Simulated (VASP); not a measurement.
# Al in VASP: single point with revPBE+D3(BJ)

Aim: the single point of Al with revPBE+D3(BJ).

All numbers are computed with VASP 6.6.1; they aren't measurements. Logs are shortened: lines on timing, memory, paths and dates and some standing lists are left out, and cuts for length are marked.

### Step 1. The cell of the first run

The cell holds a slab with vacuum, 3 atoms: a = 2.887 Å, b = 2.887 Å, c = 28.461 Å, α = 90.00°, β = 90.00°, γ = 120.00°.

### Step 2. Single point, revPBE+D3(BJ)

The input, INCAR:

```
  ALGO = Normal
  DIPOL = 0.5 0.5 0.327
  EDIFF = 1E-6
  ENCUT = 400
  GGA = RE
  GGA_COMPAT = False
  IDIPOL = 3
  ISIF = 2
  ISMEAR = 1
  IVDW = 12
  LASPH = True
  LCHARG = False
  LDIPOL = True
  LREAL = False
  LWAVE = False
  NBANDS = 12
  NELM = 120
  NELMDL = -8
  PREC = Accurate
  SIGMA = 0.1
```

The input, KPOINTS:

```
k-points
0
Gamma
  15 15 1
```

The input, POSCAR:

```
Al
1.0
    2.8872599389      0.0000000000      0.0000000000
   -1.4436299694      2.5004404544      0.0000000000
    0.0000000000      0.0000000000     28.4607608639
Al
3
Direct
    0.0000000000      0.0000000000      0.2459526656
    0.6666666667      0.3333333333      0.3266593737
    0.3333333333      0.6666666667      0.4073554095
```

Potentials or basis: VASP PAW PBE potentials, release 64 (Al).

On the command line:

```bash
cat potpaw_PBE.64/Al/POTCAR > POTCAR
mpirun -np 1 vasp_std > vasp.out
```

OUTCAR:

```text
EDIFF = 1E-6
   ENCUT = 400
   GGA = RE
   ISIF = 2
   ISMEAR = 1
   IVDW = 12
   LASPH = True
   LREAL = False
   NELM = 120
   NELMDL = -8
   PREC = Accurate
 IVDW          = 12

 ion  position               nearest neighbor table
   1  0.000  0.000  0.246-   2 2.84   2 2.84   2 2.84
   2  0.667  0.333  0.327-   3 2.84   3 2.84   3 2.84   1 2.84   1 2.84   1 2.84
   3  0.333  0.667  0.407-   2 2.84   2 2.84   2 2.84

  LATTYP: Found a hexagonal cell.
 ALAT       =     2.8872599389
 C/A-ratio  =     9.8573600806

  Lattice vectors:

 A1 = (   2.8872599389,   0.0000000000,   0.0000000000)
 A2 = (  -1.4436299694,   2.5004404544,   0.0000000000)
 A3 = (   0.0000000000,   0.0000000000,  28.4607608639)

Analysis of symmetry for initial positions (statically):
=====================================================================
 Subroutine PRICEL returns:
 Original cell was already a primitive cell.

 Routine SETGRP: Setting up the symmetry group for a
 hexagonal supercell.

 Subroutine GETGRP returns: Found  6 space group operations
 (whereof  6 operations were pure point group operations)
 out of a pool of 24 trial point group operations.

The static configuration has the point symmetry C_3v.

Analysis of symmetry for dynamics (positions and initial velocities):
=====================================================================
 Subroutine PRICEL returns:
 Original cell was already a primitive cell.

 Routine SETGRP: Setting up the symmetry group for a
 hexagonal supercell.

 Subroutine GETGRP returns: Found  6 space group operations
 (whereof  6 operations were pure point group operations)
 out of a pool of 24 trial point group operations.

The dynamic configuration has the point symmetry C_3v.

 Subroutine INISYM returns: Found  6 space group operations
 (whereof  6 operations are pure point group operations),
 and found     1 'primitive' translations

----------------------------------------------------------------------------------------

                                     Primitive cell

  volume of cell :     205.4702

  direct lattice vectors                    reciprocal lattice vectors
     2.887259939  0.000000000  0.000000000     0.346349141  0.199964770  0.000000000
    -1.443629969  2.500440454  0.000000000     0.000000000  0.399929540  0.000000000
     0.000000000  0.000000000 28.460760864     0.000000000  0.000000000  0.035136095

  length of vectors
     2.887259939  2.887259939 28.460760864     0.399929540  0.399929540  0.035136095

  position of ions in fractional coordinates (direct lattice)
     0.000000000  0.000000000  0.245952666
     0.666666667  0.333333333  0.326659374
     0.333333333  0.666666667  0.407355409

  ion indices of the primitive-cell ions
   primitive index   ion index
                 1           1
                 2           2
                 3           3

----------------------------------------------------------------------------------------

 KPOINTS: k-points

Automatic generation of k-mesh.
 Grid dimensions read from file:
 generate k-points for:   15   15    1

 Generating k-lattice:

  Cartesian coordinates                     Fractional coordinates (reciprocal lattice)
     0.023089943  0.013330985  0.000000000     0.066666667  0.000000000  0.000000000
     0.000000000  0.026661969  0.000000000     0.000000000  0.066666667  0.000000000
     0.000000000  0.000000000  0.035136095     0.000000000  0.000000000  1.000000000

  Length of vectors
     0.026661969  0.026661969  0.035136095

  Shift w.r.t. Gamma in fractional coordinates (k-lattice)
     0.000000000  0.000000000  0.000000000

 Subroutine IBZKPT returns following result:
 ===========================================

 Found     27 irreducible k-points:

 Following reciprocal coordinates:
            Coordinates               Weight
  0.000000  0.000000  0.000000      1.000000
  0.066667  0.000000  0.000000      6.000000
  0.133333  0.000000  0.000000      6.000000
  0.200000  0.000000  0.000000      6.000000
  0.266667  0.000000  0.000000      6.000000
  0.333333  0.000000  0.000000      6.000000
[... 16 lines left out ...]
  0.333333  0.200000  0.000000     12.000000
  0.400000  0.200000  0.000000      6.000000
 [... further k-points ...]
   k-points           NKPTS =     27   k-points in BZ     NKDIM =     27   number of bands    NBANDS=     12
   number of dos      NEDOS =    301   number of ions     NIONS =      3
   total plane-waves  NPLWV =  76800
   dimension x,y,z NGX =    20 NGY =   20 NGZ =  192
   dimension x,y,z NGXF=    40 NGYF=   40 NGZF=  384
   ions per type =               3
   NGX,Y,Z   is equivalent  to a cutoff of  11.52, 11.52, 11.22 a.u.
   NGXF,Y,Z  is equivalent  to a cutoff of  23.03, 23.03, 22.43 a.u.
 SYSTEM =  unknown system
   PREC   = accura    normal or accurate (medium, high low for compatibility)
   ISTART =      0    job   : 0-new  1-cont  2-samecut
   ICHARG =      2    charge: 1-file 2-atom 10-const
   ISPIN  =      1    spin polarized calculation?
   LNONCOLLINEAR =      F non collinear calculations
   LSORBIT =      F    spin-orbit coupling
   LASPH  =      T    aspherical Exc in radial PAW
   ENCUT  =  400.0 eV  29.40 Ry    5.42 a.u.   4.71  4.71 46.41*2*pi/ulx,y,z
   NELM   =    120;   NELMIN=  2; NELMDL= -8     # of ELM steps
   EDIFF  = 0.1E-05   stopping-criterion for ELM
   LREAL  =      F    real-space projection
   EDIFFG = 0.1E-04   stopping-criterion for IOM
   NSW    =      0    number of steps for IOM
   IBRION =     -1    ionic relax: 0-MD 1-quasi-New 2-CG
   NFREE  =      0    steps in history (QN), initial steepest desc. (CG)
   ISIF   =      2    stress and relaxation
   ISYM   =      2    0-nonsym 1-usesym 2-fastsym
   POTIM  = 0.5000    time-step for ionic-motion
   TEBEG  =    0.0;   TEEND  =   0.0 temperature during run
   PSTRESS=    0.0 pullay stress
   NELECT =       9.0000    total number of electrons
   NUPDOWN=      -1.0000    fix difference up-down
   EMIN   =  10.00;   EMAX   =-10.00  energy-range for DOS
   EFERMI =   0.00;   METHOD = LEGACY
   ISMEAR =     1;   SIGMA  =   0.10  broadening in eV -4-tet -1-fermi 0-gaus
   EFERMI_NEDOS =   21; number of points for ismear=-14 and -15
   IALGO  =     38    algorithm
   IMIX   =      4    mixing-type and parameters
     AMIX     =   0.40;   BMIX     =  1.00
     AMIX_MAG =   1.60;   BMIX_MAG =  1.00
  volume/ion in A,a.u.               =      68.49       462.19
  Fermi-wavevector in a.u.,A,eV,Ry     =   0.577084  1.090531  4.531100  0.333026
  Thomas-Fermi vector in A             =   1.619845
   LORBIT       =      0    0 simple, 1 ext, 2 COOP (PROOUT), +10 PAW based schemes
   GGA     = RE    functional components
   LHFCALC =     F    Hartree Fock is set to
   AEXX    =    0.0000 exact exchange contribution
   IVDW    =    12    specifies the selected vdW correction
   LEPSILON=     F    determine dielectric tensor
   LRPA    =     F    only Hartree local field effects (RPA)
 non-spin polarized calculation
 Methfessel and Paxton  Order N= 1 SIGMA  =   0.10
  energy-cutoff  :      400.00
  volume of cell :      205.47
 maximum number of plane-waves:      3777
 NGX is ok and might be reduce to    20

 dipolmoment           0.000000      0.000000     -0.000378 electrons x Angstroem

 number of electron       9.0000000 magnetization

 dipolmoment           0.000000      0.000000      0.000004 electrons x Angstroem

 Free energy of the ion-electron system (eV)
  ---------------------------------------------------
  ext. energy  EPLUGINS =         0.00000000
  ---------------------------------------------------
  free energy    TOTEN  =       -10.00112508 eV

  energy without entropy =       -9.99937640  energy(sigma->0) =      -10.00054218

 E-fermi :  -0.9129     XC(G=0):  -3.1202

 val. band max:       -0.9201563614   @ k =   0.3333   0.2667   0.0000
 cond. band min:      -0.8574445735   @ k =   0.3333   0.0667   0.0000
 fundamental gap:      0.0627117879
 Fermi energy:        -0.9129286224

 k-point     1 :       0.0000    0.0000    0.0000
  band No.  band energies     occupation
      1     -11.4513      2.00000
      2      -9.7137      2.00000
      3      -6.9921      2.00000
      4      -3.9290      2.00000
      5      -0.3399     -0.00000
      6       2.0402      0.00000
      7       2.7372      0.00000
      8       3.1670      0.00000
      9       3.3108      0.00000
     10       4.3493      0.00000
     11       4.4441      0.00000
     12       6.0064      0.00000

 k-point     2 :       0.0667    0.0000    0.0000
  band No.  band energies     occupation
      1     -11.3464      2.00000
      2      -9.6096      2.00000
      3      -6.8883      2.00000
      4      -3.8301      2.00000
      5      -0.2416     -0.00000
      6       2.1423      0.00000
      7       2.8428      0.00000
      8       3.2727      0.00000
      9       3.4152      0.00000
     10       4.4493      0.00000
     11       4.5486      0.00000
     12       6.1007      0.00000

 k-point     3 :       0.1333    0.0000    0.0000
  band No.  band energies     occupation
      1     -11.0322      2.00000
      2      -9.2979      2.00000
      3      -6.5776      2.00000
      4      -3.5339      2.00000
      5       0.0500     -0.00000
      6       2.4435      0.00000
      7       3.1585      0.00000
      8       3.5880      0.00000
      9       3.7235      0.00000
     10       4.7165      0.00000
     11       4.8544      0.00000
     12       5.5301      0.00000
[... 286 lines left out ...]
 k-point    23 :       0.3333    0.2000    0.0000
  band No.  band energies     occupation
      1      -6.4023      2.00000
      2      -4.7243      2.00000
      3      -3.4459      2.00000
      4      -2.1226      2.00000
      5      -1.5482      2.00000
      6      -0.4623     -0.00000
      7       0.9211     -0.00000
      8       0.9751     -0.00000
      9       1.5997      0.00000
     10       3.6824      0.00000
     11       4.0726      0.00000
     12       4.9027      0.00000

 k-point    24 :       0.4000    0.2000    0.0000
  band No.  band energies     occupation
      1      -5.0146      2.00000
      2      -4.9810      2.00000
      3      -3.5911      2.00000
      4      -3.0287      2.00000
      5      -0.9370      1.39470
      6      -0.7409     -0.03533
      7       0.0505     -0.00000
      8       1.3035      0.00000
      9       2.2903      0.00000
     10       2.3767      0.00000
     11       3.9346      0.00000
     12       5.6316      0.00000

 [... further k-points ...]

------------------------ aborting loop because EDIFF is reached ----------------------------------------

 vacuum level on the upper side and lower side of the slab       (xc-potential included)        -0.022        -0.020

 Edisp (eV)   -1.31064

 E8    (eV) :    -0.9503

  FORCE on cell =-STRESS in cart. coord.  units (eV):
  Direction    XX          YY          ZZ          XY          YZ          ZX
  --------------------------------------------------------------------------------------
  -------------------------------------------------------------------------------------
  Total      -2.62604    -2.62604    -0.14245    -0.00000     0.00000     0.00000
  in kB     -20.47683   -20.47683    -1.11075    -0.00000     0.00000     0.00000
  external pressure =      -14.02 kB  Pullay stress =        0.00 kB

 VOLUME and BASIS-vectors are now :
 -----------------------------------------------------------------------------
  energy-cutoff  :      400.00
  volume of cell :      205.47
      direct lattice vectors                 reciprocal lattice vectors
     2.887259939  0.000000000  0.000000000     0.346349141  0.199964770  0.000000000
    -1.443629969  2.500440454  0.000000000     0.000000000  0.399929540  0.000000000
     0.000000000  0.000000000 28.460760864     0.000000000  0.000000000  0.035136095

 POSITION                                       TOTAL-FORCE (eV/Angst)
 -----------------------------------------------------------------------------------
      0.00000      0.00000      7.00000        -0.000000      0.000000      0.029683
      1.44363      0.83348      9.29697         0.000000     -0.000000     -0.000962
     -0.00000      1.66696     11.59364         0.000000     -0.000000     -0.028721
 -----------------------------------------------------------------------------------
    total drift:                               -0.000000      0.000000     -0.000015

  FREE ENERGIE OF THE ION-ELECTRON SYSTEM (eV)
  ---------------------------------------------------
  free  energy   TOTEN  =       -11.3117605890 eV

  energy  without entropy=      -11.3100119104  energy(sigma->0) =      -11.31117770

 vacuum level on the upper side and lower side of the slab         2.815         2.817
```

Run time: 79 s. Hardware: 1 thread of Intel Xeon 8481C, shared host; peak memory 0.27 GiB.

Results:

```yaml
Free_energy: -11.3118 eV
Largest_force: 0.030 eV/Å
Band_gap_on_the_k_mesh: zero (an odd number of electrons rules out a gap without spin polarisation)
Dispersion_energy_per_atom: -0.437 eV
```

Forces on the atoms (eV/Å):
```
Al   0.000  0.000  0.030
Al   0.000  0.000 -0.001
Al   0.000  0.000 -0.029
```

Caveat: the PAW data sets were made with another functional, which shifts forces and pressure a little.

The gap in the log of VASP goes by the Fermi energy; the results here count the filled bands.